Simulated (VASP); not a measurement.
# Nd2AlAs3 (P-6m2) in VASP: single point with PBE

Aim: the single point of Nd2AlAs3 with PBE.

All numbers are computed with VASP 6.6.1; they aren't measurements. Logs are shortened: lines on timing, memory, paths and dates and some standing lists are left out, and cuts for length are marked.

## 1. The cell of the first run

It takes space group P-6m2 (No. 187, hexagonal). The conventional cell has a = 4.480 Å, b = 4.480 Å, c = 8.117 Å, α = 90.00°, β = 90.00°, γ = 120.00°. Nd (site symmetry 3m) has 9 As at 3.24 to 3.34 Å and 3 Al at 3.34 Å and 2 Nd at 3.89 to 4.23 Å within 4.3 Å. Al (site symmetry -6m2) has 3 As at 2.59 Å and 6 Nd at 3.34 Å within 3.4 Å. As (site symmetry -6m2) has 3 As at 2.59 Å and 6 Nd at 3.24 Å within 3.4 Å. Within 3.4 Å of As (site symmetry -6m2) lie 3 Al at 2.59 Å and 6 Nd at 3.34 Å. Within 3.4 Å of As (site symmetry -6m2) lie 3 As at 2.59 Å and 6 Nd at 3.24 Å.

The cell was generated, and may not be a known phase.

## 2. Single point, PBE

The input, INCAR:

```
SYSTEM = Nd2AlAs3
PREC = Accurate
ENCUT = 690
EDIFF = 1E-6
ISMEAR = 0
SIGMA = 0.1
LREAL = .False.
LASPH = .True.
NELM = 300
ALGO = All
ISIF = 2
LWAVE = .False.
LCHARG = .False.
GGA = PE
NBANDS = 32
GGA_COMPAT = .False.
LMAXMIX = 6
ISEARCH = 1
KPAR = 4
```

The input, KPOINTS:

```
regular mesh
0
Gamma
  6 6 2
  0 0 0
```

The input, POSCAR:

```
Nd2AlAs3
1.0
    4.4798900828      0.0000000000      0.0000000000
   -2.2399450414      3.8796986178      0.0000000000
    0.0000000000      0.0000000000      8.1168208394
Nd Al As
2 1 3
Direct
    0.0000000000      0.0000000000      0.2605638642
    0.0000000000      0.0000000000      0.7394361358
    0.3333333333      0.6666666667      0.0000000000
    0.3333333333      0.6666666667      0.5000000000
    0.6666666667      0.3333333333      0.0000000000
    0.6666666667      0.3333333333      0.5000000000
```

Potentials or basis: VASP PAW PBE potentials, release 64 (Nd, Al, As).

Started as:

```sh
> cat potpaw_PBE.64/Nd/POTCAR potpaw_PBE.64/Al/POTCAR potpaw_PBE.64/As/POTCAR > POTCAR
> mpirun -np 4 vasp_std > vasp.out
```

OUTCAR:

```text
SYSTEM = Nd2AlAs3
   PREC = Accurate
   ENCUT = 690
   EDIFF = 1E-6
   ISMEAR = 0
   LREAL = .False.
   LASPH = .True.
   NELM = 300
   ISIF = 2
   GGA = PE

 ion  position               nearest neighbor table
   1  0.000  0.000  0.261-   4 3.24   6 3.24   4 3.24   6 3.24   6 3.24   4 3.24   3 3.34   3 3.34
                             3 3.34
   2  0.000  0.000  0.739-   4 3.24   6 3.24   4 3.24   6 3.24   6 3.24   4 3.24   3 3.34   3 3.34
                             3 3.34
   3  0.333  0.667  0.000-   5 2.59   5 2.59   5 2.59   1 3.34   2 3.34   2 3.34   1 3.34   2 3.34
                             1 3.34
   4  0.333  0.667  0.500-   6 2.59   6 2.59   6 2.59   1 3.24   2 3.24   2 3.24   1 3.24   2 3.24
                             1 3.24
   5  0.667  0.333  0.000-   3 2.59   3 2.59   3 2.59
   6  0.667  0.333  0.500-   4 2.59   4 2.59   4 2.59   1 3.24   2 3.24   1 3.24   2 3.24   1 3.24
                             2 3.24

  LATTYP: Found a hexagonal cell.
 ALAT       =     4.4798900828
 C/A-ratio  =     1.8118348195

  Lattice vectors:

 A1 = (   4.4798900828,   0.0000000000,   0.0000000000)
 A2 = (  -2.2399450414,   3.8796986178,   0.0000000000)
 A3 = (   0.0000000000,   0.0000000000,   8.1168208394)

Analysis of symmetry for initial positions (statically):
=====================================================================
 Subroutine PRICEL returns:
 Original cell was already a primitive cell.

 Routine SETGRP: Setting up the symmetry group for a
 hexagonal supercell.

 Subroutine GETGRP returns: Found 12 space group operations
 (whereof 12 operations were pure point group operations)
 out of a pool of 24 trial point group operations.

The static configuration has the point symmetry D_3h.

Analysis of symmetry for dynamics (positions and initial velocities):
=====================================================================
 Subroutine PRICEL returns:
 Original cell was already a primitive cell.

 Routine SETGRP: Setting up the symmetry group for a
 hexagonal supercell.

 Subroutine GETGRP returns: Found 12 space group operations
 (whereof 12 operations were pure point group operations)
 out of a pool of 24 trial point group operations.

The dynamic configuration has the point symmetry D_3h.

 Subroutine INISYM returns: Found 12 space group operations
 (whereof 12 operations are pure point group operations),
 and found     1 'primitive' translations

[... 95 lines left out ...]
   IBRION =     -1    ionic relax: 0-MD 1-quasi-New 2-CG
   NFREE  =      0    steps in history (QN), initial steepest desc. (CG)
   ISIF   =      2    stress and relaxation
   ISYM   =      2    0-nonsym 1-usesym 2-fastsym
   POTIM  = 0.5000    time-step for ionic-motion
   TEBEG  =    0.0;   TEEND  =   0.0 temperature during run
   PSTRESS=    0.0 pullay stress
   NELECT =      46.0000    total number of electrons
   NUPDOWN=      -1.0000    fix difference up-down
   EMIN   =  10.00;   EMAX   =-10.00  energy-range for DOS
   EFERMI =   0.00;   METHOD = LEGACY
   ISMEAR =     0;   SIGMA  =   0.10  broadening in eV -4-tet -1-fermi 0-gaus
   EFERMI_NEDOS =   21; number of points for ismear=-14 and -15
   IALGO  =     58    algorithm
   IMIX   =      4    mixing-type and parameters
     AMIX     =   0.40;   BMIX     =  1.00
     AMIX_MAG =   1.60;   BMIX_MAG =  1.00
  volume/ion in A,a.u.               =      23.51       158.67
  Fermi-wavevector in a.u.,A,eV,Ry     =   1.126792  2.129328 17.274769  1.269660
  Thomas-Fermi vector in A             =   2.263475
   LORBIT       =      0    0 simple, 1 ext, 2 COOP (PROOUT), +10 PAW based schemes
   GGA     = PE    functional components
   LHFCALC =     F    Hartree Fock is set to
   AEXX    =    0.0000 exact exchange contribution
   IVDW    =     0    specifies the selected vdW correction
   LEPSILON=     F    determine dielectric tensor
   LRPA    =     F    only Hartree local field effects (RPA)
 non-spin polarized calculation
 Gauss-broadening in eV      SIGMA  =   0.10
  energy-cutoff  :      690.00
  volume of cell :      141.08
 maximum number of plane-waves:      5842
 NGX is ok and might be reduce to    40

 number of electron      45.9999999 magnetization

 Free energy of the ion-electron system (eV)
  ---------------------------------------------------
  ext. energy  EPLUGINS =         0.00000000
  ---------------------------------------------------
  free energy    TOTEN  =       -31.64066083 eV

  energy without entropy =      -31.36294863  energy(sigma->0) =      -31.50180473

 E-fermi :   5.7944     XC(G=0): -10.2623

 val. band max:        5.7966116928   @ k =   0.3333   0.1667   0.0000
 cond. band min:       5.7968918538   @ k =   0.5000   0.0000   0.5000
 fundamental gap:      0.0002801610
 Fermi energy:         5.7943768225

 k-point     1 :       0.0000    0.0000    0.0000
  band No.  band energies     occupation
      1     -31.2926      2.00000
      2     -31.2763      2.00000
      3     -12.9142      2.00000
      4     -12.5505      2.00000
      5     -12.5505      2.00000
      6     -12.5111      2.00000
[... 479 lines left out ...]
     31       6.0185      0.00172
     32       6.0192      0.00166

------------------------ aborting loop because EDIFF is reached ----------------------------------------

  FORCE on cell =-STRESS in cart. coord.  units (eV):
  Direction    XX          YY          ZZ          XY          YZ          ZX
  --------------------------------------------------------------------------------------
  -------------------------------------------------------------------------------------
  Total       -2.8851531     -2.8851531     -3.6362297      0.0000000     -0.0000000      0.0000000
  in kB      -32.7663557    -32.7663557    -41.2962474      0.0000000     -0.0000000      0.0000000
  external PRESSURE =     -35.6096529 kB  Pullay stress =       0.0000000 kB

 VOLUME and BASIS-vectors are now :
 -----------------------------------------------------------------------------
  energy-cutoff  :      690.00
  volume of cell :      141.08
      direct lattice vectors                 reciprocal lattice vectors
     4.479890083  0.000000000  0.000000000     0.223219762  0.128875990  0.000000000
    -2.239945041  3.879698618  0.000000000     0.000000000  0.257751980  0.000000000
     0.000000000  0.000000000  8.116820839     0.000000000  0.000000000  0.123200945

 POSITION                                       TOTAL-FORCE (eV/Angst)
 -----------------------------------------------------------------------------------
      0.00000      0.00000      2.11495        -0.000000      0.000000      0.181989
      0.00000      0.00000      6.00187        -0.000000      0.000000     -0.181989
     -0.00000      2.58647      0.00000        -0.000000      0.000000      0.000000
     -0.00000      2.58647      4.05841        -0.000000     -0.000000      0.000000
      2.23995      1.29323      0.00000        -0.000000      0.000000      0.000000
      2.23995      1.29323      4.05841         0.000000      0.000000      0.000000
 -----------------------------------------------------------------------------------
    total drift:                               -0.000000      0.000000      0.000000

  FREE ENERGIE OF THE ION-ELECTRON SYSTEM (eV)
  ---------------------------------------------------
  free  energy   TOTEN  =       -31.6406608284 eV

  energy  without entropy=      -31.3629194253  energy(sigma->0) =      -31.50179013
```

OSZICAR:

```text
N       E                     dE             d eps       ncg     rms           ort
DAV:   1     0.543302639166E+03    0.54330E+03   -0.21568E+04   448   0.431E+03
DAV:   2     0.817267301639E+02   -0.46158E+03   -0.43663E+03   448   0.467E+02
DAV:   3    -0.229808970215E+02   -0.10471E+03   -0.10060E+03   448   0.310E+02
[... 14 lines left out ...]
CGA: 179    -0.316406578415E+02   -0.45660E-06   -0.49712E-06   448   0.364E-05   0.288E-06
CGA: 180    -0.316406588784E+02   -0.10369E-05   -0.10378E-05   448   0.291E-05  -0.166E-06
CGA: 181    -0.316406592817E+02   -0.40325E-06   -0.35969E-06   448   0.254E-05  -0.318E-06
CGA: 182    -0.316406603018E+02   -0.10201E-05   -0.10921E-05   448   0.632E-05  -0.312E-06
CGA: 183    -0.316406608284E+02   -0.52661E-06   -0.56160E-06   448   0.315E-05   0.233E-06
   1 F= -.31640661E+02 E0= -.31501790E+02  d E =-.277741E+00
```

stdout:

```text
POSCAR found type information on POSCAR NdAlAs
 POSCAR found :  3 types and       6 ions
 scaLAPACK will be used
 LDA part: xc-table for (Slater+PW92), standard interpolation
 POSCAR, INCAR and KPOINTS ok, starting setup
[... 95 lines left out ...]
 gam= 0.548 trial= 0.120  step=  0.1410 mean=  0.1201
 gam= 1.429 g(H,U,f)=  0.288E+00 0.493E-01 0.630E-02 ort(H,U,f) =-0.211E-02 0.623E-02-0.138E-02
 gam= 1.429 trial= 0.122  step=  0.1735 mean=  0.1222
 gam= 1.077 g(H,U,f)=  0.297E+00 0.658E-01 0.780E-02 ort(H,U,f) =-0.184E-02-0.562E-02-0.537E-02
 gam= 1.077 trial= 0.127  step=  0.1147 mean=  0.1273
 gam= 0.787 g(H,U,f)=  0.229E+00 0.462E-01 0.167E-01 ort(H,U,f) = 0.580E-01-0.516E-01-0.380E-02
 gam= 0.787 trial= 0.126  step=  0.1896 mean=  0.1260
 gam= 1.537 g(H,U,f)=  0.28
```

It took 5.1 min on 4 MPI ranks of Intel Xeon 6975P-C (Granite Rapids), shared host; peak memory 0.46 GiB.

What came out:

```
Free energy            : -31.6407 eV
Pressure               : -3.6 GPa
Largest force          : 0.182 eV/Å
Band gap on the k mesh : zero (bands 23 and 24 overlap by 0.10 eV)
```

Forces on the atoms (eV/Å):
```
Nd   0.000  0.000  0.182
Nd   0.000  0.000 -0.182
Al   0.000  0.000  0.000
As   0.000  0.000  0.000
As   0.000  0.000  0.000
As   0.000  0.000  0.000
```

Stress tensor (GPa, compression positive):
```
-3.28  0.00  0.00
 0.00 -3.28  0.00
 0.00  0.00 -4.13
```

Caveat: the k points lie up to 0.39 Å⁻¹ apart; spin-orbit coupling is left out, which moves the levels of the heavy elements; semilocal functionals describe open f shells poorly, which spoils levels, moments and volumes. Spin polarisation is off, so any magnetic state and its effect on volume and gap are missing.
